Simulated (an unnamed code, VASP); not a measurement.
# AlSb2Br2 in VASP and in the unnamed code

Contents of INCAR:

```
ALGO = Normal ; EDIFF = 1E-7
EDIFFG = -0.04 ; ENCUT = 500
GGA = PE ; GGA_COMPAT = False
IBRION = 2 ; ISIF = 3
ISMEAR = 0 ; LASPH = True
LCHARG = False ; LREAL = False
LWAVE = False ; NELM = 120
NELMIN = 4 ; NSW = 90
PREC = Accurate ; SIGMA = 0.1
```

File KPOINTS:

```
k-points
0
Gamma
  6 6 2
```

POSCAR

```
AlSb2Br2
1.0
    4.6179550461      0.0000000000      0.0000000000
   -2.3089775231      3.9992663835      0.0000000000
    0.0000000000      0.0000000000      7.8403830126
Al Sb Br
1 2 2
Direct
    0.0000000000      0.0000000000      0.0000000000
    0.3333333333      0.6666666667      0.6200000000
    0.6666666667      0.3333333333      0.3800000000
    0.3333333333      0.6666666667      0.2600000000
    0.6666666667      0.3333333333      0.7400000000
```

Input for the unnamed code:

```yaml
crystal:
  lattice:
    - [4.6179550461, 0.0, 0.0]
    - [-2.3089775231, 3.9992663835, 0.0]
    - [0.0, 0.0, 7.8403830126]
  atoms:
    - { symbol: Al, position: [0.0, 0.0, 0.0] }
    - { symbol: Sb, position: [0.3333333333, 0.6666666667, 0.62] }
    - { symbol: Sb, position: [0.6666666667, 0.3333333333, 0.38] }
    - { symbol: Br, position: [0.3333333333, 0.6666666667, 0.26] }
    - { symbol: Br, position: [0.6666666667, 0.3333333333, 0.74] }
basis:
  ecutwfc: 420
kpoints:
  mp_grid: { grid: [6, 6, 2] }
hamiltonian:
  xc: pbe
scf:
  occupations: { method: gaussian, width: 0.1 }
  lower_state_search: "off"
output:
  forces: true
  stress: true
  eigenvalues: true
relax:
  adjacent_minimum: "off"
  f_tol: 0.04
  max_steps: 70
  cell: { stress_tol: 0.4 }
```

Alike in both runs: task relaxation of cell and atoms; functional PBE; k mesh 6 × 6 × 2; occupations gaussian, width 0.1 eV; no spin polarisation.

|  | VASP | unnamed code |
| --- | --- | --- |
| version | VASP 6.6.1 | unnamed code |
| potentials or method | VASP PAW PBE potentials, release 64 (Al, Sb_d_GW, Br), cutoff 500 eV | scalar-relativistic, plane waves, PAW |
| valence electrons in the cell | 47 | 47 |

VASP gave:

- gap on the k mesh at the Fermi level, each at its own relaxed structure (eV): none
- relaxed volume (Å³/atom): 33.68
- relaxed cell length with the largest relative difference (Å): 11.508

Which values does the unnamed code return?

gap on the k mesh at the Fermi level, each at its own relaxed structure (eV): none; relaxed volume (Å³/atom): 37.13; relaxed cell length with the largest relative difference (Å): 12.818.

A gap of «none» marks a metal or a gap that the smearing closes. One of these differences is far larger than is usual between the two programs; its cause wasn't traced.

The k mesh is coarse, so the values compare programs but aren't converged. Spin-orbit coupling is off throughout. Noted on VASP's run: the volume moved by over 15 %.

Cost of the runs:

|  | VASP | unnamed code |
| --- | --- | --- |
| wall time | not given | 111 s |
| run on | 1 core | 1 thread |
| processor | AMD EPYC 7R43 (Zen 3) | Arm Neoverse V2 |
| launch command | `mpirun -np 1 vasp_std > vasp.out` | `dft run input.yaml --threads 1 --pin off --max-ram 2560MiB --backend cpu --events-out ev --progress --plain --runs-dir out` |

Each run was timed once on a shared host, so it is rough. The unnamed code's time covers its whole relaxation, of 22 steps. The unnamed code was a development build.
